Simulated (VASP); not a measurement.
# AlN in VASP: single point with PBE+D3(BJ)

Aim: the single point of AlN with PBE+D3(BJ).

All numbers are computed with VASP 6.6.1; they aren't measurements. Logs are shortened: lines on timing, memory, paths and dates and some standing lists are left out, and cuts for length are marked.

**1. The cell of the first run**

The cell holds a slab with vacuum, 4 atoms: a = 3.121 Å, b = 3.121 Å, c = 17.500 Å, α = 90.00°, β = 90.00°, γ = 120.00°.

**2. Single point, PBE+D3(BJ) (layers slid over each other)**

Contents of INCAR:

```
SYSTEM = AlN
  ALGO = Normal
  DIPOL = 0.5 0.5 0.383
  EDIFF = 1E-6
  ENCUT = 520
  GGA = PE
  GGA_COMPAT = .FALSE.
  IDIPOL = 3
  ISIF = 2
  ISMEAR = 0
  IVDW = 12
  LASPH = .TRUE.
  LCHARG = .FALSE.
  LDIPOL = .TRUE.
  LREAL = .FALSE.
  LWAVE = .FALSE.
  NBANDS = 16
  NELM = 120
  NELMDL = -8
  PREC = Accurate
  SIGMA = 0.05
```

Contents of KPOINTS:

```
k-points
0
G
  9 9 1
  0 0 0
```

Contents of POSCAR:

```
AlN
1.0
    3.1210850460      0.0000000000      0.0000000000
   -1.5605425230      2.7029389372      0.0000000000
    0.0000000000      0.0000000000     17.5000000000
Al N
2 2
Direct
    0.3333333333      0.6666666667      0.2571428571
    0.5000000000      1.3333333333      0.5085714286
    0.6666666667      0.3333333333      0.2571428571
    0.8333333333      1.0000000000      0.5085714286
```

Potentials or basis: VASP PAW PBE potentials, release 64 (Al, N).

Started as:

```bash
$ cat potpaw_PBE.64/Al/POTCAR potpaw_PBE.64/N/POTCAR > POTCAR
$ mpirun -np 1 vasp_std > vasp.out
```

OUTCAR:

```text
SYSTEM = AlN
   EDIFF = 1E-6
   ENCUT = 520
   GGA = PE
   ISIF = 2
   ISMEAR = 0
   IVDW = 12
   LASPH = .TRUE.
   LREAL = .FALSE.
   NELM = 120
   NELMDL = -8
   PREC = Accurate
 IVDW          = 12

 ion  position               nearest neighbor table
   1  0.333  0.667  0.257-   3 1.80   3 1.80   3 1.80
   2  0.500  0.333  0.509-   4 1.80   4 1.80   4 1.80
   3  0.667  0.333  0.257-   1 1.80   1 1.80   1 1.80
   4  0.833  0.000  0.509-   2 1.80   2 1.80   2 1.80

  LATTYP: Found a hexagonal cell.
 ALAT       =     3.1210850460
 C/A-ratio  =     5.6070243976

  Lattice vectors:

 A1 = (   3.1210850460,   0.0000000000,   0.0000000000)
 A2 = (  -1.5605425230,   2.7029389372,   0.0000000000)
 A3 = (   0.0000000000,   0.0000000000,  17.5000000000)

Analysis of symmetry for initial positions (statically):
=====================================================================
 Subroutine PRICEL returns:
 Original cell was already a primitive cell.

 Routine SETGRP: Setting up the symmetry group for a
 hexagonal supercell.

 Subroutine GETGRP returns: Found  1 space group operations
 (whereof  1 operations were pure point group operations)
 out of a pool of 24 trial point group operations.

The static configuration has the point symmetry C_1 .

Analysis of symmetry for dynamics (positions and initial velocities):
=====================================================================
 Subroutine PRICEL returns:
 Original cell was already a primitive cell.

 Routine SETGRP: Setting up the symmetry group for a
 hexagonal supercell.

 Subroutine GETGRP returns: Found  1 space group operations
 (whereof  1 operations were pure point group operations)
 out of a pool of 24 trial point group operations.

The dynamic configuration has the point symmetry C_1 .

 Subroutine INISYM returns: Found  1 space group operations
 (whereof  1 operations are pure point group operations),
 and found     1 'primitive' translations

----------------------------------------------------------------------------------------

                                     Primitive cell

  volume of cell :     147.6318

  direct lattice vectors                    reciprocal lattice vectors
     3.121085046  0.000000000  0.000000000     0.320401394  0.184983831  0.000000000
    -1.560542523  2.702938937  0.000000000     0.000000000  0.369967662  0.000000000
     0.000000000  0.000000000 17.500000000     0.000000000  0.000000000  0.057142857

  length of vectors
     3.121085046  3.121085046 17.500000000     0.369967662  0.369967662  0.057142857

  position of ions in fractional coordinates (direct lattice)
     0.333333333  0.666666667  0.257142857
     0.500000000  0.333333333  0.508571429
     0.666666667  0.333333333  0.257142857
     0.833333333  0.000000000  0.508571429

  ion indices of the primitive-cell ions
   primitive index   ion index
                 1           1
                 2           2
                 3           3
                 4           4

----------------------------------------------------------------------------------------

 KPOINTS: k-points

Automatic generation of k-mesh.
 Grid dimensions read from file:
 generate k-points for:    9    9    1

 Generating k-lattice:

  Cartesian coordinates                     Fractional coordinates (reciprocal lattice)
     0.035600155  0.020553759  0.000000000     0.111111111 -0.000000000  0.000000000
     0.000000000  0.041107518  0.000000000     0.000000000  0.111111111  0.000000000
     0.000000000  0.000000000  0.057142857     0.000000000  0.000000000  1.000000000

  Length of vectors
     0.041107518  0.041107518  0.057142857

  Shift w.r.t. Gamma in fractional coordinates (k-lattice)
     0.000000000  0.000000000  0.000000000

 Subroutine IBZKPT returns following result:
 ===========================================

 Found     41 irreducible k-points:

 Following reciprocal coordinates:
            Coordinates               Weight
  0.000000  0.000000  0.000000      1.000000
  0.111111 -0.000000  0.000000      2.000000
  0.000000  0.111111  0.000000      2.000000
 -0.111111  0.111111  0.000000      2.000000
  0.222222 -0.000000  0.000000      2.000000
  0.000000  0.222222  0.000000      2.000000
[... 16 lines left out ...]
  0.333333  0.111111  0.000000      2.000000
 -0.111111  0.444444  0.000000      2.000000
 [... further k-points ...]
   k-points           NKPTS =     41   k-points in BZ     NKDIM =     41   number of bands    NBANDS=     16
   number of dos      NEDOS =    301   number of ions     NIONS =      4
   total plane-waves  NPLWV =  80640
   dimension x,y,z NGX =    24 NGY =   24 NGZ =  140
   dimension x,y,z NGXF=    48 NGYF=   48 NGZF=  280
   ions per type =               2   2
   NGX,Y,Z   is equivalent  to a cutoff of  12.78, 12.78, 13.30 a.u.
   NGXF,Y,Z  is equivalent  to a cutoff of  25.57, 25.57, 26.60 a.u.
 SYSTEM =  AlN
   PREC   = accura    normal or accurate (medium, high low for compatibility)
   ISTART =      0    job   : 0-new  1-cont  2-samecut
   ICHARG =      2    charge: 1-file 2-atom 10-const
   ISPIN  =      1    spin polarized calculation?
   LNONCOLLINEAR =      F non collinear calculations
   LSORBIT =      F    spin-orbit coupling
   LASPH  =      T    aspherical Exc in radial PAW
   ENCUT  =  520.0 eV  38.22 Ry    6.18 a.u.   5.80  5.80 32.54*2*pi/ulx,y,z
   NELM   =    120;   NELMIN=  2; NELMDL= -8     # of ELM steps
   EDIFF  = 0.1E-05   stopping-criterion for ELM
   LREAL  =      F    real-space projection
   EDIFFG = 0.1E-04   stopping-criterion for IOM
   NSW    =      0    number of steps for IOM
   IBRION =     -1    ionic relax: 0-MD 1-quasi-New 2-CG
   NFREE  =      0    steps in history (QN), initial steepest desc. (CG)
   ISIF   =      2    stress and relaxation
   ISYM   =      2    0-nonsym 1-usesym 2-fastsym
   POTIM  = 0.5000    time-step for ionic-motion
   TEBEG  =    0.0;   TEEND  =   0.0 temperature during run
   PSTRESS=    0.0 pullay stress
   NELECT =      16.0000    total number of electrons
   NUPDOWN=      -1.0000    fix difference up-down
   EMIN   =  10.00;   EMAX   =-10.00  energy-range for DOS
   EFERMI =   0.00;   METHOD = LEGACY
   ISMEAR =     0;   SIGMA  =   0.05  broadening in eV -4-tet -1-fermi 0-gaus
   EFERMI_NEDOS =   21; number of points for ismear=-14 and -15
   IALGO  =     38    algorithm
   IMIX   =      4    mixing-type and parameters
     AMIX     =   0.40;   BMIX     =  1.00
     AMIX_MAG =   1.60;   BMIX_MAG =  1.00
  volume/ion in A,a.u.               =      36.91       249.07
  Fermi-wavevector in a.u.,A,eV,Ry     =   0.780527  1.474983  8.288984  0.609223
  Thomas-Fermi vector in A             =   1.883857
   LORBIT       =      0    0 simple, 1 ext, 2 COOP (PROOUT), +10 PAW based schemes
   GGA     = PE    functional components
   LHFCALC =     F    Hartree Fock is set to
   AEXX    =    0.0000 exact exchange contribution
   IVDW    =    12    specifies the selected vdW correction
   LEPSILON=     F    determine dielectric tensor
   LRPA    =     F    only Hartree local field effects (RPA)
 non-spin polarized calculation
 Gauss-broadening in eV      SIGMA  =   0.05
  energy-cutoff  :      520.00
  volume of cell :      147.63
 maximum number of plane-waves:      4006
   NGX = 11   NGY = 11   NGZ = 65

 dipolmoment           0.000000      0.000000     -0.000009 electrons x Angstroem

 number of electron      15.9999998 magnetization

 dipolmoment           0.000000      0.000000      0.001244 electrons x Angstroem

 Free energy of the ion-electron system (eV)
  ---------------------------------------------------
  ext. energy  EPLUGINS =         0.00000000
  ---------------------------------------------------
  free energy    TOTEN  =       -27.75244049 eV

  energy without entropy =      -27.75244049  energy(sigma->0) =      -27.75244049

 E-fermi :  -1.8213     XC(G=0):  -4.3458

 val. band max:       -2.0712256641   @ k =   0.3333   0.3333   0.0000
 cond. band min:       0.4490751698   @ k =   0.0000   0.0000   0.0000
 fundamental gap:      2.5203008339
 Fermi energy:        -1.8213255437

 k-point     1 :       0.0000    0.0000    0.0000
  band No.  band energies     occupation
      1     -15.8125      2.00000
      2     -15.7779      2.00000
      3      -4.6144      2.00000
      4      -4.1266      2.00000
      5      -2.8195      2.00000
      6      -2.8190      2.00000
[... 8 lines left out ...]
     15       6.0841      0.00000
     16       8.1859      0.00000

 k-point     2 :       0.1111   -0.0000    0.0000
  band No.  band energies     occupation
      1     -15.6802      2.00000
      2     -15.6462      2.00000
      3      -4.4399      2.00000
      4      -3.9703      2.00000
      5      -3.4652      2.00000
      6      -3.4265      2.00000
[... 8 lines left out ...]
     15       6.1722      0.00000
     16       8.2730      0.00000

 k-point     3 :       0.0000    0.1111    0.0000
  band No.  band energies     occupation
      1     -15.6802      2.00000
      2     -15.6462      2.00000
      3      -4.4398      2.00000
      4      -3.9707      2.00000
      5      -3.4627      2.00000
      6      -3.4277      2.00000
[... 8 lines left out ...]
     15       6.1720      0.00000
     16       8.2721      0.00000

 k-point     4 :      -0.1111    0.1111    0.0000
  band No.  band energies     occupation
      1     -15.6802      2.00000
      2     -15.6462      2.00000
      3      -4.4398      2.00000
      4      -3.9709      2.00000
      5      -3.4615      2.00000
      6      -3.4281      2.00000
[... 8 lines left out ...]
     15       6.1716      0.00000
     16       8.2724      0.00000

 k-point     5 :       0.2222   -0.0000    0.0000
  band No.  band energies     occupation
      1     -15.3167      2.00000
      2     -15.2846      2.00000
      3      -4.7825      2.00000
      4      -4.7333      2.00000
      5      -3.9292      2.00000
      6      -3.5104      2.00000
[... 8 lines left out ...]
     15       6.6443      0.00000
     16       7.5628      0.00000

 k-point     6 :       0.0000    0.2222    0.0000
  band No.  band energies     occupation
      1     -15.3167      2.00000
      2     -15.2847      2.00000
      3      -4.7774      2.00000
      4      -4.7374      2.00000
      5      -3.9282      2.00000
      6      -3.5113      2.00000
[... 8 lines left out ...]
     15       6.6649      0.00000
     16       7.4681      0.00000
[... 267 lines left out ...]
 k-point    21 :       0.1111    0.2222    0.0000
  band No.  band energies     occupation
      1     -15.0060      2.00000
      2     -14.9756      2.00000
      3      -5.4929      2.00000
      4      -5.4533      2.00000
      5      -3.5608      2.00000
      6      -3.5359      2.00000
[... 8 lines left out ...]
     15       6.8668      0.00000
     16       7.0830      0.00000

 k-point    22 :       0.3333   -0.1111    0.0000
  band No.  band energies     occupation
      1     -15.0060      2.00000
      2     -14.9756      2.00000
      3      -5.4968      2.00000
      4      -5.4496      2.00000
      5      -3.5612      2.00000
      6      -3.5360      2.00000
[... 8 lines left out ...]
     15       6.8280      0.00000
     16       7.1619      0.00000

 k-point    23 :       0.3333    0.1111    0.0000
  band No.  band energies     occupation
      1     -14.5690      2.00000
      2     -14.5410      2.00000
      3      -6.4510      2.00000
      4      -6.4014      2.00000
      5      -3.8863      2.00000
      6      -3.8600      2.00000
[... 8 lines left out ...]
     15       6.6931      0.00000
     16       7.5621      0.00000

 k-point    24 :      -0.1111    0.4444    0.0000
  band No.  band energies     occupation
      1     -14.5687      2.00000
      2     -14.5415      2.00000
      3      -6.4428      2.00000
      4      -6.4073      2.00000
      5      -3.8873      2.00000
      6      -3.8602      2.00000
[... 8 lines left out ...]
     15       6.7158      0.00000
     16       7.4952      0.00000

 [... further k-points ...]

------------------------ aborting loop because EDIFF is reached ----------------------------------------

 vacuum level on the upper side and lower side of the slab       (xc-potential included)        -0.099        -0.118

 Edisp (eV)   -0.46300

 E8    (eV) :    -0.1838

  FORCE on cell =-STRESS in cart. coord.  units (eV):
  Direction    XX          YY          ZZ          XY          YZ          ZX
  --------------------------------------------------------------------------------------
  -------------------------------------------------------------------------------------
  Total      -0.08892    -0.07922    -0.43345    -0.02528    -0.01976     0.03406
  in kB      -0.96498    -0.85978    -4.70399    -0.27434    -0.21441     0.36968
  external pressure =       -2.18 kB  Pullay stress =        0.00 kB

 VOLUME and BASIS-vectors are now :
 -----------------------------------------------------------------------------
  energy-cutoff  :      520.00
  volume of cell :      147.63
      direct lattice vectors                 reciprocal lattice vectors
     3.121085046  0.000000000  0.000000000     0.320401394  0.184983831  0.000000000
    -1.560542523  2.702938937  0.000000000     0.000000000  0.369967662  0.000000000
     0.000000000  0.000000000 17.500000000     0.000000000  0.000000000  0.057142857

 POSITION                                       TOTAL-FORCE (eV/Angst)
 -----------------------------------------------------------------------------------
     -0.00000      1.80196      4.50000         0.001990      0.002444      0.085860
      1.04036      0.90098      8.90000         0.007371     -0.000641     -0.089539
      1.56054      0.90098      4.50000        -0.009746      0.002029      0.005354
      2.60090      0.00000      8.90000         0.000385     -0.003832     -0.001675
 -----------------------------------------------------------------------------------
    total drift:                                0.000019      0.000005     -0.000163

  FREE ENERGIE OF THE ION-ELECTRON SYSTEM (eV)
  ---------------------------------------------------
  free  energy   TOTEN  =       -28.2154432485 eV

  energy  without entropy=      -28.2154432485  energy(sigma->0) =      -28.21544325

 vacuum level on the upper side and lower side of the slab         3.135         3.115
```

It took 2.1 min on 1 thread of Intel Xeon (Emerald Rapids), shared host; peak memory 0.3 GiB.

What came out:

```
Free energy                : -28.2154 eV
Largest force              : 0.090 eV/Å
Band gap on the k mesh     : 2.52 eV (least direct gap 3.24 eV)
Dispersion energy per atom : -0.116 eV
```

Forces on the atoms (eV/Å):
```
Al   0.002  0.002  0.086
Al   0.007 -0.001 -0.090
N   -0.010  0.002  0.005
N    0.000 -0.004 -0.002
```

Levels at points of the mesh, in eV from the valence-band top:
| k point | band 6 | band 7 | band 8 | band 9 | band 10 | band 11 |
| --- | --- | --- | --- | --- | --- | --- |
| (0.00, 0.00, 0.00) | -0.75 | -0.72 | -0.72 | 2.52 | 3.61 | 4.94 |

Caveat: the cell differs from its parent crystal (layers slid over each other).
